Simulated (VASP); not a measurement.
# PdF (CsCl type) (Pm-3m) in VASP: notebook

Runs on PdF (CsCl type). Level: PBEsol. Tasks: single point.

All numbers are computed with VASP 6.6.1; they aren't measurements. Logs are shortened: lines on timing, memory, paths and dates and some standing lists are left out, and cuts for length are marked.

## Step 1: The cell of the first run

Symmetry: Pm-3m, No. 221, cubic system. The conventional cell has a = 2.294 Å, b = 2.294 Å, c = 2.294 Å, α = 90.00°, β = 90.00°, γ = 90.00°. Pd (site symmetry m-3m) has 8 F at 1.99 Å and 6 Pd at 2.29 Å within 2.6 Å. Within 2.6 Å of F (site symmetry m-3m) lie 8 Pd at 1.99 Å and 6 F at 2.29 Å.

## Step 2: Single point, PBEsol (6.04 Å³/atom)

Contents of INCAR:

```
SYSTEM = PdF
  ALGO = Normal
  EDIFF = 1E-6
  ENCUT = 600
  GGA = PS
  GGA_COMPAT = .FALSE.
  ISIF = 2
  ISMEAR = -1
  LASPH = .TRUE.
  LCHARG = .FALSE.
  LREAL = .FALSE.
  LWAVE = .FALSE.
  NBANDS = 16
  NELM = 120
  PREC = Accurate
  SIGMA = 0.05
```

Contents of KPOINTS:

```
k-points
0
G
  14 14 14
  0 0 0
```

Contents of POSCAR:

```
PdF
1.0
    2.2939733191      0.0000000000      0.0000000000
    0.0000000000      2.2939733191      0.0000000000
    0.0000000000      0.0000000000      2.2939733191
Pd F
1 1
Direct
    0.0000000000      0.0000000000      0.0000000000
    0.5000000000      0.5000000000      0.5000000000
```

Potentials or basis: VASP PAW PBE potentials, release 64 (Pd, F).

Command:

```
$ cat potpaw_PBE.64/Pd/POTCAR potpaw_PBE.64/F/POTCAR > POTCAR
$ mpirun -np 1 vasp_std > vasp.out
```

OUTCAR:

```text
SYSTEM = PdF
   EDIFF = 1E-6
   ENCUT = 600
   GGA = PS
   ISIF = 2
   ISMEAR = -1
   LASPH = .TRUE.
   LREAL = .FALSE.
   NELM = 120
   PREC = Accurate

 ion  position               nearest neighbor table
   1  0.000  0.000  0.000-   2 1.99   2 1.99   2 1.99   2 1.99   2 1.99   2 1.99   2 1.99   2 1.99

   2  0.500  0.500  0.500-   1 1.99   1 1.99   1 1.99   1 1.99   1 1.99   1 1.99   1 1.99   1 1.99

  LATTYP: Found a simple cubic cell.
 ALAT       =     2.2939733191

  Lattice vectors:

 A1 = (   2.2939733191,   0.0000000000,   0.0000000000)
 A2 = (   0.0000000000,   2.2939733191,   0.0000000000)
 A3 = (   0.0000000000,   0.0000000000,   2.2939733191)

Analysis of symmetry for initial positions (statically):
=====================================================================
 Subroutine PRICEL returns:
 Original cell was already a primitive cell.

 Routine SETGRP: Setting up the symmetry group for a
 simple cubic supercell.

 Subroutine GETGRP returns: Found 48 space group operations
 (whereof 48 operations were pure point group operations)
 out of a pool of 48 trial point group operations.

The static configuration has the point symmetry O_h .

Analysis of symmetry for dynamics (positions and initial velocities):
=====================================================================
 Subroutine PRICEL returns:
 Original cell was already a primitive cell.

 Routine SETGRP: Setting up the symmetry group for a
 simple cubic supercell.

 Subroutine GETGRP returns: Found 48 space group operations
 (whereof 48 operations were pure point group operations)
 out of a pool of 48 trial point group operations.

The dynamic configuration has the point symmetry O_h .

 Subroutine INISYM returns: Found 48 space group operations
 (whereof 48 operations are pure point group operations),
 and found     1 'primitive' translations

----------------------------------------------------------------------------------------

                                     Primitive cell

  volume of cell :      12.0716

  direct lattice vectors                    reciprocal lattice vectors
     2.293973319  0.000000000  0.000000000     0.435924861  0.000000000  0.000000000
     0.000000000  2.293973319  0.000000000     0.000000000  0.435924861  0.000000000
     0.000000000  0.000000000  2.293973319     0.000000000  0.000000000  0.435924861

  length of vectors
[... 79 lines left out ...]
   LASPH  =      T    aspherical Exc in radial PAW
   ENCUT  =  600.0 eV  44.10 Ry    6.64 a.u.   4.58  4.58  4.58*2*pi/ulx,y,z
   NELM   =    120;   NELMIN=  2; NELMDL= -5     # of ELM steps
   EDIFF  = 0.1E-05   stopping-criterion for ELM
   LREAL  =      F    real-space projection
   EDIFFG = 0.1E-04   stopping-criterion for IOM
   NSW    =      0    number of steps for IOM
   IBRION =     -1    ionic relax: 0-MD 1-quasi-New 2-CG
   NFREE  =      0    steps in history (QN), initial steepest desc. (CG)
   ISIF   =      2    stress and relaxation
   ISYM   =      2    0-nonsym 1-usesym 2-fastsym
   POTIM  = 0.5000    time-step for ionic-motion
   TEBEG  =    0.0;   TEEND  =   0.0 temperature during run
   PSTRESS=    0.0 pullay stress
   NELECT =      17.0000    total number of electrons
   NUPDOWN=      -1.0000    fix difference up-down
   EMIN   =  10.00;   EMAX   =-10.00  energy-range for DOS
   EFERMI =   0.00;   METHOD = LEGACY
   ISMEAR =    -1;   SIGMA  =   0.05  broadening in eV -4-tet -1-fermi 0-gaus
   EFERMI_NEDOS =   21; number of points for ismear=-14 and -15
   IALGO  =     38    algorithm
   IMIX   =      4    mixing-type and parameters
     AMIX     =   0.40;   BMIX     =  1.00
     AMIX_MAG =   1.60;   BMIX_MAG =  1.00
  volume/ion in A,a.u.               =       6.04        40.73
  Fermi-wavevector in a.u.,A,eV,Ry     =   1.835000  3.467648 45.813886  3.367226
  Thomas-Fermi vector in A             =   2.888497
   LORBIT       =      0    0 simple, 1 ext, 2 COOP (PROOUT), +10 PAW based schemes
   GGA     = PS    functional components
   LHFCALC =     F    Hartree Fock is set to
   AEXX    =    0.0000 exact exchange contribution
   IVDW    =     0    specifies the selected vdW correction
   LEPSILON=     F    determine dielectric tensor
   LRPA    =     F    only Hartree local field effects (RPA)
 non-spin polarized calculation
  energy-cutoff  :      600.00
  volume of cell :       12.07
 maximum number of plane-waves:       432
   NGX =  9   NGY =  9   NGZ =  9

 number of electron      17.0000012 magnetization

 Free energy of the ion-electron system (eV)
  ---------------------------------------------------
  ext. energy  EPLUGINS =         0.00000000
  ---------------------------------------------------
  free energy    TOTEN  =         1.52069992 eV

  energy without entropy =        1.53636127  energy(sigma->0) =        1.52853059

 E-fermi :  20.6676     XC(G=0): -17.0343

 val. band max:       20.6290945151   @ k =   0.5000   0.2143   0.1429
 cond. band min:      20.6691891687   @ k =   0.2857   0.1429   0.0000
 fundamental gap:      0.0400946537
 Fermi energy:        20.6675800836

 k-point     1 :       0.0000    0.0000    0.0000
  band No.  band energies     occupation
      1     -10.6787      2.00000
      2      10.8558      2.00000
      3      10.8558      2.00000
      4      11.4259      2.00000
      5      11.4259      2.00000
      6      11.4259      2.00000
[... 433 lines left out ...]
      3       8.8500      2.00000
      4      10.3756      2.00000
      5      13.1766      2.00000
      6      18.2141      2.00000
[... 8 lines left out ...]
     15      47.2591      0.00000
     16      49.8086      0.00000

 [... further k-points ...]

------------------------ aborting loop because EDIFF is reached ----------------------------------------

  FORCE on cell =-STRESS in cart. coord.  units (eV):
  Direction    XX          YY          ZZ          XY          YZ          ZX
  --------------------------------------------------------------------------------------
  -------------------------------------------------------------------------------------
  Total       38.6071682     38.6071682     38.6071682      0.0000000     -0.0000000      0.0000000
  in kB     5124.0509870   5124.0509870   5124.0509870      0.0000000     -0.0000000      0.0000000
  external PRESSURE =    5124.0509870 kB  Pullay stress =       0.0000000 kB

 VOLUME and BASIS-vectors are now :
 -----------------------------------------------------------------------------
  energy-cutoff  :      600.00
  volume of cell :       12.07
      direct lattice vectors                 reciprocal lattice vectors
     2.293973319  0.000000000  0.000000000     0.435924861  0.000000000  0.000000000
     0.000000000  2.293973319  0.000000000     0.000000000  0.435924861  0.000000000
     0.000000000  0.000000000  2.293973319     0.000000000  0.000000000  0.435924861

 POSITION                                       TOTAL-FORCE (eV/Angst)
 -----------------------------------------------------------------------------------
      0.00000      0.00000      0.00000         0.000000      0.000000      0.000000
      1.14699      1.14699      1.14699         0.000000      0.000000      0.000000
 -----------------------------------------------------------------------------------
    total drift:                                0.000000     -0.000000      0.000000

  FREE ENERGIE OF THE ION-ELECTRON SYSTEM (eV)
  ---------------------------------------------------
  free  energy   TOTEN  =         1.5206999154 eV

  energy  without entropy=        1.5363612729  energy(sigma->0) =        1.52853059
```

stdout:

```text
POSCAR found type information on POSCAR PdF
 POSCAR found :  2 types and       2 ions
 scaLAPACK will be used
 -----------------------------------------------------------------------------
|                                                                             |
|                                                                             |
|     You enforced a specific xc type in the INCAR file but a different       |
|     I HOPE YOU KNOW WHAT YOU ARE DOING!                                     |
|                                                                             |
 -----------------------------------------------------------------------------

 LDA part: xc-table for (Slater+PW92), standard interpolation
 POSCAR, INCAR and KPOINTS ok, starting setup
 FFT: planning ... GRIDC
 FFT: planning ... GRID_SOFT
 FFT: planning ... GRID
 WAVECAR not read
 entering main loop
```

Run time: 24 s. Hardware: 1 thread of Intel Xeon 8481C, shared host; peak memory 0.14 GiB.

What came out:

| Quantity | Value |
| --- | --- |
| Free energy | 1.5207 eV |
| Pressure | 512.4 GPa |
| Band gap on the k mesh | zero (an odd number of electrons rules out a gap without spin polarisation) |

Levels at points of the mesh, in eV from the Fermi level:
```csv
k point,band 7,band 8,band 9,band 10,band 11,band 12
"(0.00, 0.00, 0.00)",-0.94,-0.94,-0.94,1.04,21.33,21.33
"(0.50, 0.00, 0.00)",-0.48,0.08,0.08,8.46,11.99,12.99
"(0.50, 0.50, 0.00)",-3.89,-3.89,1.66,13.89,14.42,14.42
"(0.50, 0.50, 0.50)",0.78,1.89,1.89,10.49,10.49,10.49
```

Caveat: the cell stands under pressure; the PAW data sets were made with another functional, which shifts forces and pressure a little; an odd number of electrons without spin polarisation forces a metal; a magnetic or distorted state may lie lower.

## Step 3: Single point, PBEsol (5.19 Å³/atom)

This run uses another cell than the first one, of 5.19 Å³/atom.

Contents of INCAR:

```
PREC = Accurate
ENCUT = 600
EDIFF = 1E-6
ISMEAR = -1
SIGMA = 0.05
LREAL = F
LASPH = T
NELM = 120
ALGO = Normal
ISIF = 2
LWAVE = F
LCHARG = T
GGA = PS
LELF = T
LVHAR = T
NBANDS = 16
GGA_COMPAT = F
```

Contents of KPOINTS:

```
regular mesh
0
Gamma
  14 14 14
```

Contents of POSCAR:

```
PdF
1.0
    2.1814964611      0.0000000000      0.0000000000
    0.0000000000      2.1814964611      0.0000000000
    0.0000000000      0.0000000000      2.1814964611
Pd F
1 1
Direct
    0.0000000000      0.0000000000      0.0000000000
    0.5000000000      0.5000000000      0.5000000000
```

Potentials or basis: VASP PAW PBE potentials, release 64 (Pd, F).

Command:

```
$ cat potpaw_PBE.64/Pd/POTCAR potpaw_PBE.64/F/POTCAR > POTCAR
$ mpirun -np 1 vasp_std > vasp.out
```

OUTCAR:

```text
PREC = Accurate
   ENCUT = 600
   EDIFF = 1E-6
   ISMEAR = -1
   LREAL = F
   LASPH = T
   NELM = 120
   ISIF = 2
   GGA = PS

 ion  position               nearest neighbor table
   1  0.000  0.000  0.000-   2 1.89   2 1.89   2 1.89   2 1.89   2 1.89   2 1.89   2 1.89   2 1.89

   2  0.500  0.500  0.500-   1 1.89   1 1.89   1 1.89   1 1.89   1 1.89   1 1.89   1 1.89   1 1.89

  LATTYP: Found a simple cubic cell.
 ALAT       =     2.1814964611

  Lattice vectors:

 A1 = (   2.1814964611,   0.0000000000,   0.0000000000)
 A2 = (   0.0000000000,   2.1814964611,   0.0000000000)
 A3 = (   0.0000000000,   0.0000000000,   2.1814964611)

Analysis of symmetry for initial positions (statically):
=====================================================================
 Subroutine PRICEL returns:
 Original cell was already a primitive cell.

 Routine SETGRP: Setting up the symmetry group for a
 simple cubic supercell.

 Subroutine GETGRP returns: Found 48 space group operations
 (whereof 48 operations were pure point group operations)
 out of a pool of 48 trial point group operations.

The static configuration has the point symmetry O_h .

Analysis of symmetry for dynamics (positions and initial velocities):
=====================================================================
 Subroutine PRICEL returns:
 Original cell was already a primitive cell.

 Routine SETGRP: Setting up the symmetry group for a
 simple cubic supercell.

 Subroutine GETGRP returns: Found 48 space group operations
 (whereof 48 operations were pure point group operations)
 out of a pool of 48 trial point group operations.

The dynamic configuration has the point symmetry O_h .

 Subroutine INISYM returns: Found 48 space group operations
 (whereof 48 operations are pure point group operations),
 and found     1 'primitive' translations

----------------------------------------------------------------------------------------

[... 111 lines left out ...]
     AMIX     =   0.40;   BMIX     =  1.00
     AMIX_MAG =   1.60;   BMIX_MAG =  1.00
  volume/ion in A,a.u.               =       5.19        35.03
  Fermi-wavevector in a.u.,A,eV,Ry     =   1.929612  3.646438 50.659959  3.723402
  Thomas-Fermi vector in A             =   2.962026
   LORBIT       =      0    0 simple, 1 ext, 2 COOP (PROOUT), +10 PAW based schemes
   GGA     = PS    functional components
   LHFCALC =     F    Hartree Fock is set to
   AEXX    =    0.0000 exact exchange contribution
   IVDW    =     0    specifies the selected vdW correction
   LEPSILON=     F    determine dielectric tensor
   LRPA    =     F    only Hartree local field effects (RPA)
 non-spin polarized calculation
  energy-cutoff  :      600.00
  volume of cell :       10.38
 maximum number of plane-waves:       360
 NGX is ok and might be reduce to    18

 number of electron      16.9999986 magnetization

 Free energy of the ion-electron system (eV)
  ---------------------------------------------------
  ext. energy  EPLUGINS =         0.00000000
  ---------------------------------------------------
  free energy    TOTEN  =         8.76096784 eV

  energy without entropy =        8.77315700  energy(sigma->0) =        8.76706242

 E-fermi :  25.3733     XC(G=0): -18.1538

 val. band max:       25.3694623180   @ k =   0.4286   0.3571   0.0000
 cond. band min:      25.3895129546   @ k =   0.2143   0.1429   0.0000
 fundamental gap:      0.0200506366
 Fermi energy:        25.3732661471

 k-point     1 :       0.0000    0.0000    0.0000
  band No.  band energies     occupation
      1      -8.6637      2.00000
      2      13.0482      2.00000
      3      13.0482      2.00000
      4      14.4989      2.00000
      5      14.4989      2.00000
      6      14.4989      2.00000
[... 433 lines left out ...]
      3      11.3991      2.00000
      4      13.0172      2.00000
      5      16.0275      2.00000
      6      22.1834      2.00000
[... 8 lines left out ...]
     15      51.6729      0.00000
     16      55.4373      0.00000

 [... further k-points ...]

------------------------ aborting loop because EDIFF is reached ----------------------------------------

  FORCE on cell =-STRESS in cart. coord.  units (eV):
  Direction    XX          YY          ZZ          XY          YZ          ZX
  --------------------------------------------------------------------------------------
  -------------------------------------------------------------------------------------
  Total       58.1713423     58.1713423     58.1713423      0.0000000      0.0000000      0.0000000
  in kB     8977.5147944   8977.5147944   8977.5147944      0.0000000      0.0000000      0.0000000
  external PRESSURE =    8977.5147944 kB  Pullay stress =       0.0000000 kB

 VOLUME and BASIS-vectors are now :
 -----------------------------------------------------------------------------
  energy-cutoff  :      600.00
  volume of cell :       10.38
      direct lattice vectors                 reciprocal lattice vectors
     2.181496461  0.000000000  0.000000000     0.458400927  0.000000000  0.000000000
     0.000000000  2.181496461  0.000000000     0.000000000  0.458400927  0.000000000
     0.000000000  0.000000000  2.181496461     0.000000000  0.000000000  0.458400927

 POSITION                                       TOTAL-FORCE (eV/Angst)
 -----------------------------------------------------------------------------------
      0.00000      0.00000      0.00000         0.000000      0.000000      0.000000
      1.09075      1.09075      1.09075         0.000000      0.000000      0.000000
 -----------------------------------------------------------------------------------
    total drift:                                0.000000     -0.000000      0.000000

  FREE ENERGIE OF THE ION-ELECTRON SYSTEM (eV)
  ---------------------------------------------------
  free  energy   TOTEN  =         8.7609678436 eV

  energy  without entropy=        8.7731570021  energy(sigma->0) =        8.76706242
```

OSZICAR:

```text
N       E                     dE             d eps       ncg     rms          rms(c)
DAV:   1     0.121618795273E+03    0.12162E+03   -0.97014E+03  3848   0.126E+03
DAV:   2     0.929229983071E+01   -0.11233E+03   -0.10612E+03  4704   0.314E+02
DAV:   3     0.741744172451E+01   -0.18749E+01   -0.18695E+01  5056   0.415E+01
DAV:   4     0.741350938804E+01   -0.39323E-02   -0.39322E-02  4528   0.196E+00
DAV:   5     0.741349687001E+01   -0.12518E-04   -0.12520E-04  5024   0.101E-01    0.755E+01
DAV:   6     0.850949643115E+01    0.10960E+01   -0.12135E+00  4248   0.147E+01    0.495E+01
DAV:   7     0.872477472294E+01    0.21528E+00   -0.71696E-01  4984   0.995E+00    0.265E+00
DAV:   8     0.875509125515E+01    0.30317E-01   -0.44530E-02  4824   0.332E+00    0.798E-01
DAV:   9     0.876097457704E+01    0.58833E-02   -0.12274E-02  5536   0.124E+00    0.644E-02
DAV:  10     0.876096881152E+01   -0.57655E-05   -0.23513E-04  4160   0.188E-01    0.217E-02
DAV:  11     0.876096763895E+01   -0.11726E-05   -0.71324E-06  5320   0.406E-02    0.101E-02
DAV:  12     0.876096784362E+01    0.20467E-06   -0.40333E-07  2824   0.706E-03
   1 F= 0.87609678E+01 E0= 0.87670624E+01  d E =-.121892E-01
```

Run time: 29 s. Hardware: 1 thread of Intel Xeon (Emerald Rapids), shared host; peak memory 0.14 GiB.

The run converged, but its numbers aren't listed here, since they failed a check.

Caveat: the cell stands under pressure; the PAW data sets were made with another functional, which shifts forces and pressure a little; an odd number of electrons without spin polarisation forces a metal; a magnetic or distorted state may lie lower.

## Step 4: Single point, PBEsol (6.04 Å³/atom)

Contents of INCAR:

```
PREC     = Accurate       # precision mode
ENCUT    = 600            # plane-wave cutoff, eV
EDIFF    = 1E-6           # SCF threshold, eV
ISMEAR   = -1             # smearing method
SIGMA    = 0.05           # smearing width, eV
LREAL    = F              # projectors in reciprocal space
LASPH    = T              # aspherical terms in the spheres
NELM     = 120            # most SCF steps
ALGO     = Normal         # electronic algorithm
ISIF     = 2              # what is computed and relaxed
LWAVE    = F              # write WAVECAR
LCHARG   = F              # write CHGCAR
GGA      = PS             # functional
NBANDS   = 16             # bands
GGA_COMPAT= F
```

Contents of KPOINTS:

```
Automatic mesh
0
Gamma
  14 14 14
```

Contents of POSCAR:

```
PdF
1.0
    2.2939733191      0.0000000000      0.0000000000
    0.0000000000      2.2939733191      0.0000000000
    0.0000000000      0.0000000000      2.2939733191
Pd F
1 1
Direct
    0.0000000000      0.0000000000      0.0000000000
    0.5000000000      0.5000000000      0.5000000000
```

Command:

```
$ cat potpaw_PBE.64/Pd/POTCAR potpaw_PBE.64/F/POTCAR > POTCAR
$ mpirun -np 1 vasp_std > vasp.out
```

It took 17 s on 1 thread of Intel Xeon 8481C, shared host; peak memory 0.14 GiB.

The run converged. Its results:

```yaml
Free_energy: 1.5207 eV
Pressure: 512.4 GPa
Band_gap_on_the_k_mesh: zero (an odd number of electrons rules out a gap without spin polarisation)
```

Levels at points of the mesh, in eV from the Fermi level:
| k point | band 6 | band 7 | band 8 | band 9 | band 10 | band 11 | band 12 | band 13 |
| --- | --- | --- | --- | --- | --- | --- | --- | --- |
| (0.00, 0.00, 0.00) | -9.24 | -0.94 | -0.94 | -0.94 | 1.04 | 21.33 | 21.33 | 26.05 |
| (0.50, 0.00, 0.00) | -1.20 | -0.48 | 0.08 | 0.08 | 8.46 | 11.99 | 12.99 | 20.84 |
| (0.50, 0.50, 0.00) | -4.95 | -3.89 | -3.89 | 1.66 | 13.89 | 14.42 | 14.42 | 23.30 |
| (0.50, 0.50, 0.50) | 0.78 | 0.78 | 1.89 | 1.89 | 10.49 | 10.49 | 10.49 | 26.06 |

Caveat: the cell stands under pressure; the PAW data sets were made with another functional, which shifts forces and pressure a little; an odd number of electrons without spin polarisation forces a metal; a magnetic or distorted state may lie lower.

(Part 1 of 2 ends here.)

The gap in the log of VASP goes by the Fermi energy; the results here count the filled bands.